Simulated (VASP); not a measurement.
# Al2As5 (P3m1) in VASP: single point with PBE

Aim: the single point of Al2As5 with PBE.

All numbers are computed with VASP 6.6.1; they aren't measurements. Logs are shortened: lines on timing, memory, paths and dates and some standing lists are left out, and cuts for length are marked.

## Step 1: The cell of the first run

It takes space group P3m1 (No. 156, trigonal). Conventional cell: a = 5.343 Å, b = 5.343 Å, c = 8.009 Å, α = 90.00°, β = 90.00°, γ = 120.00°. Al (site symmetry 3m) has 12 As at 3.12 to 4.02 Å and 3 Al at 4.20 Å within 4.2 Å. Al (site symmetry 3m) has 4 As at 2.38 to 2.59 Å within 3.1 Å. As (site symmetry 3m) has 6 As at 2.79 to 3.32 Å and 3 Al at 3.18 Å within 3.7 Å. As (site symmetry 3m) has 4 Al at 2.38 to 3.12 Å and 3 As at 3.32 Å within 3.4 Å. Within 3.3 Å of As (site symmetry m) lie 5 As at 2.47 to 2.88 Å and 1 Al at 2.59 Å.

The cell was generated, and may not be a known phase.

## Step 2: Single point, PBE

Input file INCAR:

```
PREC = Accurate ; ENCUT = 500
EDIFF = 1E-6 ; ISMEAR = 0
SIGMA = 0.2 ; LREAL = F
LASPH = T ; NELM = 120
ALGO = Normal ; ISIF = 2
LWAVE = F ; LCHARG = F
GGA = PE ; NBANDS = 24
GGA_COMPAT = F
```

Input file KPOINTS:

```
Automatic mesh
0
Gamma
  4 4 2
```

Input file POSCAR:

```
Al2As5
1.0
    5.3428943261     -0.0000000031      0.0000000000
   -2.6714471603      4.6270822177      0.0000000000
    0.0000000000      0.0000000000      8.0094972813
Al As
2 5
Direct
    0.0000000000      0.0000000000      0.5268690286
    0.3333333333      0.6666666667      0.8823934562
    0.6666666667      0.3333333333      0.4322174321
    0.3333333333      0.6666666667      0.5848055460
    0.4871942784      0.5128057216      0.1528278357
    0.4871942784      0.9743885567      0.1528278357
    0.0256114433      0.5128057216      0.1528278357
```

Potentials or basis: VASP PAW PBE potentials, release 64 (Al, As).

Run with:

```console
> cat potpaw_PBE.64/Al/POTCAR potpaw_PBE.64/As/POTCAR > POTCAR
> mpirun -np 1 vasp_std > vasp.out
```

OUTCAR:

```text
PREC = Accurate
   ENCUT = 500
   EDIFF = 1E-6
   ISMEAR = 0
   LREAL = F
   LASPH = T
   NELM = 120
   ISIF = 2
   GGA = PE

 ion  position               nearest neighbor table
   1  0.000  0.000  0.527-   4 3.12   4 3.12   4 3.12
   2  0.333  0.667  0.882-   4 2.38   6 2.59   7 2.59   5 2.59
   3  0.667  0.333  0.432-   5 2.79   6 2.79   7 2.79
   4  0.333  0.667  0.585-   2 2.38   1 3.12   1 3.12   1 3.12
   5  0.487  0.513  0.153-   6 2.47   7 2.47   2 2.59   3 2.79   6 2.88   7 2.88
   6  0.487  0.974  0.153-   5 2.47   7 2.47   2 2.59   3 2.79   5 2.88   7 2.88
   7  0.026  0.513  0.153-   5 2.47   6 2.47   2 2.59   3 2.79   5 2.88   6 2.88

  LATTYP: Found a hexagonal cell.
 ALAT       =     5.3428943261
 C/A-ratio  =     1.4990933364

  Lattice vectors:

 A1 = (   5.3428943261,  -0.0000000031,   0.0000000000)
 A2 = (  -2.6714471603,   4.6270822177,   0.0000000000)
 A3 = (   0.0000000000,   0.0000000000,   8.0094972813)

Analysis of symmetry for initial positions (statically):
=====================================================================
 Subroutine PRICEL returns:
 Original cell was already a primitive cell.

 Routine SETGRP: Setting up the symmetry group for a
 hexagonal supercell.

 Subroutine GETGRP returns: Found  6 space group operations
 (whereof  6 operations were pure point group operations)
 out of a pool of 24 trial point group operations.

The static configuration has the point symmetry C_3v.

Analysis of symmetry for dynamics (positions and initial velocities):
=====================================================================
 Subroutine PRICEL returns:
 Original cell was already a primitive cell.

 Routine SETGRP: Setting up the symmetry group for a
 hexagonal supercell.

 Subroutine GETGRP returns: Found  6 space group operations
 (whereof  6 operations were pure point group operations)
 out of a pool of 24 trial point group operations.

The dynamic configuration has the point symmetry C_3v.

 Subroutine INISYM returns: Found  6 space group operations
 (whereof  6 operations are pure point group operations),
 and found     1 'primitive' translations

----------------------------------------------------------------------------------------

                                     Primitive cell

  volume of cell :     198.0109

  direct lattice vectors                    reciprocal lattice vectors
     5.342894326 -0.000000003  0.000000000     0.187164473  0.108059459  0.000000000
    -2.671447160  4.627082218  0.000000000     0.000000000  0.216118918  0.000000000
     0.000000000  0.000000000  8.009497281     0.000000000  0.000000000  0.124851781

  length of vectors
     5.342894326  5.342894326  8.009497281     0.216118918  0.216118918  0.124851781

  position of ions in fractional coordinates (direct lattice)
     0.000000000  0.000000000  0.526869029
     0.333333333  0.666666667  0.882393456
     0.666666667  0.333333333  0.432217432
     0.333333333  0.666666667  0.584805546
     0.487194278  0.512805722  0.152827836
     0.487194278  0.974388557  0.152827836
     0.025611443  0.512805722  0.152827836

  ion indices of the primitive-cell ions
   primitive index   ion index
                 1           1
                 2           2
                 3           3
                 4           4
                 5           5
                 6           6
                 7           7

----------------------------------------------------------------------------------------

 KPOINTS: Automatic mesh

Automatic generation of k-mesh.
 Grid dimensions read from file:
 generate k-points for:    4    4    2

 Generating k-lattice:

  Cartesian coordinates                     Fractional coordinates (reciprocal lattice)
     0.046791118  0.027014865  0.000000000     0.250000000 -0.000000000  0.000000000
     0.000000000  0.054029729  0.000000000     0.000000000  0.250000000  0.000000000
     0.000000000  0.000000000  0.062425890     0.000000000  0.000000000  0.500000000

  Length of vectors
     0.054029729  0.054029729  0.062425890

  Shift w.r.t. Gamma in fractional coordinates (k-lattice)
     0.000000000  0.000000000  0.000000000

 Subroutine IBZKPT returns following result:
 ===========================================

 Found      8 irreducible k-points:

 Following reciprocal coordinates:
            Coordinates               Weight
  0.000000  0.000000  0.000000      1.000000
  0.250000 -0.000000  0.000000      6.000000
  0.500000 -0.000000  0.000000      3.000000
  0.250000  0.250000  0.000000      6.000000
  0.000000  0.000000  0.500000      1.000000
  0.250000 -0.000000  0.500000      6.000000
  0.500000 -0.000000  0.500000      3.000000
  0.250000  0.250000  0.500000      6.000000
   k-points           NKPTS =      8   k-points in BZ     NKDIM =      8   number of bands    NBANDS=     24
   number of dos      NEDOS =    301   number of ions     NIONS =      7
   total plane-waves  NPLWV =  96000
   dimension x,y,z NGX =    40 NGY =   40 NGZ =   60
   dimension x,y,z NGXF=    80 NGYF=   80 NGZF=  120
   ions per type =               2   5
   NGX,Y,Z   is equivalent  to a cutoff of  12.45, 12.45, 12.45 a.u.
   NGXF,Y,Z  is equivalent  to a cutoff of  24.89, 24.89, 24.91 a.u.
 SYSTEM =  unknown system
   PREC   = accura    normal or accurate (medium, high low for compatibility)
   ISTART =      0    job   : 0-new  1-cont  2-samecut
   ICHARG =      2    charge: 1-file 2-atom 10-const
   ISPIN  =      1    spin polarized calculation?
   LNONCOLLINEAR =      F non collinear calculations
   LSORBIT =      F    spin-orbit coupling
   LASPH  =      T    aspherical Exc in radial PAW
   ENCUT  =  500.0 eV  36.75 Ry    6.06 a.u.   9.74  9.74 14.60*2*pi/ulx,y,z
   NELM   =    120;   NELMIN=  2; NELMDL= -5     # of ELM steps
   EDIFF  = 0.1E-05   stopping-criterion for ELM
   LREAL  =      F    real-space projection
   EDIFFG = 0.1E-04   stopping-criterion for IOM
   NSW    =      0    number of steps for IOM
   IBRION =     -1    ionic relax: 0-MD 1-quasi-New 2-CG
   NFREE  =      0    steps in history (QN), initial steepest desc. (CG)
   ISIF   =      2    stress and relaxation
   ISYM   =      2    0-nonsym 1-usesym 2-fastsym
   POTIM  = 0.5000    time-step for ionic-motion
   TEBEG  =    0.0;   TEEND  =   0.0 temperature during run
   PSTRESS=    0.0 pullay stress
   NELECT =      31.0000    total number of electrons
   NUPDOWN=      -1.0000    fix difference up-down
   EMIN   =  10.00;   EMAX   =-10.00  energy-range for DOS
   EFERMI =   0.00;   METHOD = LEGACY
   ISMEAR =     0;   SIGMA  =   0.20  broadening in eV -4-tet -1-fermi 0-gaus
   EFERMI_NEDOS =   21; number of points for ismear=-14 and -15
   IALGO  =     38    algorithm
   IMIX   =      4    mixing-type and parameters
     AMIX     =   0.40;   BMIX     =  1.00
     AMIX_MAG =   1.60;   BMIX_MAG =  1.00
  volume/ion in A,a.u.               =      28.29       190.89
  Fermi-wavevector in a.u.,A,eV,Ry     =   0.882333  1.667367 10.592285  0.778511
  Thomas-Fermi vector in A             =   2.002950
   LORBIT       =      0    0 simple, 1 ext, 2 COOP (PROOUT), +10 PAW based schemes
   GGA     = PE    functional components
   LHFCALC =     F    Hartree Fock is set to
   AEXX    =    0.0000 exact exchange contribution
   IVDW    =     0    specifies the selected vdW correction
   LEPSILON=     F    determine dielectric tensor
   LRPA    =     F    only Hartree local field effects (RPA)
 non-spin polarized calculation
 Gauss-broadening in eV      SIGMA  =   0.20
  energy-cutoff  :      500.00
  volume of cell :      198.01
 maximum number of plane-waves:      5070
 NGX is ok and might be reduce to    40

 number of electron      31.0000000 magnetization

 Free energy of the ion-electron system (eV)
  ---------------------------------------------------
  ext. energy  EPLUGINS =         0.00000000
  ---------------------------------------------------
  free energy    TOTEN  =       -27.21718417 eV

  energy without entropy =      -27.15632852  energy(sigma->0) =      -27.18675635

 E-fermi :   3.0684     XC(G=0):  -8.3420

 val. band max:        3.0518231864   @ k =   0.5000  -0.0000   0.0000
 cond. band min:       3.1653780768   @ k =   0.0000   0.0000   0.5000
 fundamental gap:      0.1135548904
 Fermi energy:         3.0684234846

 k-point     1 :       0.0000    0.0000    0.0000
  band No.  band energies     occupation
      1     -11.3777      2.00000
      2      -8.3583      2.00000
      3      -7.0044      2.00000
      4      -5.8437      2.00000
      5      -5.8437      2.00000
      6      -3.4899      2.00000
[... 16 lines left out ...]
     23       7.0653      0.00000
     24       7.5988      0.00000

 k-point     2 :       0.2500   -0.0000    0.0000
  band No.  band energies     occupation
      1     -11.1072      2.00000
      2      -8.4507      2.00000
      3      -7.5288      2.00000
      4      -6.2748      2.00000
      5      -6.0249      2.00000
      6      -2.9647      2.00000
[... 16 lines left out ...]
     23       6.8465      0.00000
     24       7.0048      0.00000

 k-point     3 :       0.5000   -0.0000    0.0000
  band No.  band energies     occupation
      1     -10.6878      2.00000
      2      -9.0494      2.00000
      3      -7.5067      2.00000
      4      -6.6006      2.00000
      5      -6.1821      2.00000
      6      -3.1309      2.00000
[... 16 lines left out ...]
     23       6.6551      0.00000
     24       6.6749      0.00000
[... 82 lines left out ...]
 k-point     7 :       0.5000   -0.0000    0.5000
  band No.  band energies     occupation
      1     -10.6787      2.00000
      2      -9.0516      2.00000
      3      -7.5632      2.00000
      4      -6.6114      2.00000
      5      -6.1798      2.00000
      6      -2.7700      2.00000
[... 16 lines left out ...]
     23       7.0406      0.00000
     24       7.0503      0.00000

 k-point     8 :       0.2500    0.2500    0.5000
  band No.  band energies     occupation
      1     -10.6870      2.00000
      2      -9.0151      2.00000
      3      -7.5595      2.00000
      4      -6.5671      2.00000
      5      -6.3487      2.00000
      6      -2.2765      2.00000
[... 16 lines left out ...]
     23       6.6604      0.00000
     24       6.7758      0.00000

------------------------ aborting loop because EDIFF is reached ----------------------------------------

  FORCE on cell =-STRESS in cart. coord.  units (eV):
  Direction    XX          YY          ZZ          XY          YZ          ZX
  --------------------------------------------------------------------------------------
  -------------------------------------------------------------------------------------
  Total        0.1681563      0.1681563     -0.1226403      0.0000000      0.0000000     -0.0000000
  in kB        1.3606128      1.3606128     -0.9923268      0.0000000      0.0000000     -0.0000000
  external PRESSURE =       0.5762996 kB  Pullay stress =       0.0000000 kB

 VOLUME and BASIS-vectors are now :
 -----------------------------------------------------------------------------
  energy-cutoff  :      500.00
  volume of cell :      198.01
      direct lattice vectors                 reciprocal lattice vectors
     5.342894326 -0.000000003  0.000000000     0.187164473  0.108059459  0.000000000
    -2.671447160  4.627082218  0.000000000     0.000000000  0.216118918  0.000000000
     0.000000000  0.000000000  8.009497281     0.000000000  0.000000000  0.124851781

 POSITION                                       TOTAL-FORCE (eV/Angst)
 -----------------------------------------------------------------------------------
      0.00000      0.00000      4.21996         0.000000      0.000000     -0.029916
      0.00000      3.08472      7.06753         0.000000     -0.000000     -0.021073
      2.67145      1.54236      3.46184         0.000000      0.000000      0.040595
      0.00000      3.08472      4.68400         0.000000     -0.000000      0.032404
      1.23309      2.37279      1.22407         0.055875     -0.032259     -0.007337
      0.00000      4.50858      1.22407         0.000000      0.064519     -0.007337
     -1.23309      2.37279      1.22407        -0.055875     -0.032259     -0.007337
 -----------------------------------------------------------------------------------
    total drift:                               -0.000000      0.000000      0.000584

  FREE ENERGIE OF THE ION-ELECTRON SYSTEM (eV)
  ---------------------------------------------------
  free  energy   TOTEN  =       -27.2171841720 eV

  energy  without entropy=      -27.1563285222  energy(sigma->0) =      -27.18675635
```

Wall time 45 s (1 thread of Intel Xeon 8481C, shared host); peak memory 0.29 GiB.

What came out:

```yaml
Free_energy: -27.2172 eV
Pressure: 0.1 GPa
Largest_force: 0.065 eV/Å
Band_gap_on_the_k_mesh: zero (an odd number of electrons rules out a gap without spin polarisation)
```

Forces in eV/Å, atoms in the order of the input:
```
Al   0.000  0.000 -0.030
Al   0.000  0.000 -0.021
As   0.000  0.000  0.041
As   0.000  0.000  0.032
As   0.056 -0.032 -0.007
As   0.000  0.065 -0.007
As  -0.056 -0.032 -0.007
```

Levels at points of the mesh, in eV from the Fermi level:
```tsv
k point	band 13	band 14	band 15	band 16	band 17	band 18	band 19	band 20
(0.00, 0.00, 0.00)	-2.24	-1.50	-1.50	-0.54	-0.25	-0.25	1.43	1.80
(0.50, 0.00, 0.00)	-1.24	-0.71	-0.44	-0.02	0.56	0.68	0.89	1.55
(0.00, 0.00, 0.50)	-2.60	-1.37	-1.37	-0.23	0.10	0.10	1.33	2.84
(0.50, 0.00, 0.50)	-1.20	-0.95	-0.49	0.28	0.58	0.65	0.91	1.65
```

Caveat: the k points lie up to 0.39 Å⁻¹ apart, too coarse for converged energies and pressures of a metal; an odd number of electrons without spin polarisation forces a metal; a magnetic or distorted state may lie lower.

The gap in the log of VASP goes by the Fermi energy; the results here count the filled bands.